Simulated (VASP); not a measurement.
## Ba2Tl5V3O12: single point with PBE

Crystal: Ba2Tl5V3O12.

```xyz
22
Lattice="8.1542 0.0000 0.0000 -4.0771 7.0618 0.0000 0.0000 0.0000 6.9213" Properties=species:S:1:pos:R:3 pbc="T T T"
Ba    0.0000    0.0000    1.6301
Ba    0.0000    0.0000    5.2912
V     4.0771    0.0000    0.0000
V    -2.0386    3.5309    0.0000
V     2.0386    3.5309    0.0000
Tl    4.0771    0.0000    3.4606
Tl   -2.0386    3.5309    3.4606
Tl    2.0386    3.5309    3.4606
Tl    0.0000    4.7078    1.5565
Tl    4.0771    2.3539    5.3647
O     1.3636    2.4246    5.6370
O     1.2956    7.0304    5.6370
O    -2.6592    4.6685    5.6370
O     1.4179    2.3932    1.2843
O     5.4407    4.6372    1.2843
O     5.3727    0.0313    1.2843
O     2.7135    4.6372    1.2843
O     2.7815    0.0313    1.2843
O     6.7363    2.3932    1.2843
O     2.6592    4.6685    5.6370
O    -1.3636    2.4246    5.6370
O    -1.2956    7.0304    5.6370
```

```json
{
  "Program": "VASP 6.6.1",
  "Task": "single point",
  "Functional": "PBE",
  "Potentials or basis": "VASP PAW PBE potentials, release 64 (Ba_sv, V_sv, Tl_d, O)",
  "Cutoff": "600 eV",
  "k mesh": "6 × 6 × 6",
  "Occupations": "gaussian, width 0.1 eV",
  "Spin": "no spin polarisation"
}
```

```yaml
Pressure: 0.5 GPa
Largest_force: 0.114 eV/Å
Band_gap_on_the_k_mesh: zero (band 98 reaches 4.11 eV, above the bottom of band 99 at 3.14 eV)
```

Forces in eV/Å, atoms in the order of the input:
```
Ba   0.000  0.000  0.114
Ba   0.000  0.000 -0.114
V    0.000  0.000  0.000
V    0.000  0.000  0.000
V    0.000  0.000  0.000
Tl   0.000  0.000  0.000
Tl   0.000  0.000  0.000
Tl   0.000  0.000  0.000
Tl   0.000  0.000  0.003
Tl   0.000  0.000 -0.003
O   -0.010 -0.010 -0.055
O    0.014 -0.004 -0.055
O   -0.004  0.014 -0.055
O   -0.004 -0.014  0.055
O   -0.010  0.010  0.055
O    0.014  0.004  0.055
O    0.010  0.010  0.055
O   -0.014  0.004  0.055
O    0.004 -0.014  0.055
O    0.004  0.014 -0.055
O    0.010 -0.010 -0.055
O   -0.014 -0.004 -0.055
```

Levels at points of the mesh, in eV from the Fermi level:
| k point | band 94 | band 95 | band 96 | band 97 | band 98 | band 99 | band 100 | band 101 |
| --- | --- | --- | --- | --- | --- | --- | --- | --- |
| (0.00, 0.00, 0.00) | -0.89 | -0.69 | -0.69 | -0.55 | -0.33 | 0.04 | 0.60 | 0.60 |
| (0.50, 0.00, 0.00) | -1.01 | -0.93 | -0.76 | -0.52 | -0.50 | -0.38 | 0.39 | 0.58 |
| (0.00, 0.00, 0.50) | -0.85 | -0.77 | -0.53 | 0.11 | 0.55 | 0.55 | 0.58 | 0.58 |
| (0.50, 0.00, 0.50) | -0.95 | -0.90 | -0.67 | -0.30 | 0.53 | 0.55 | 0.59 | 0.89 |

Run time: 13 min on 4 MPI ranks on AMD EPYC 9R45 96-Core Processor (Zen 5), on a shared host, peak memory 1.6 GiB a rank.

Caveat: spin-orbit coupling is left out, which moves the levels of the heavy elements; the run has no spin polarisation; semilocal functionals often make such compounds metallic where correlation or magnetic order opens a gap, which also shifts bond lengths. With open d or f shells a metallic result of PBE can be an artefact of self-interaction; +U or a hybrid may open a gap.
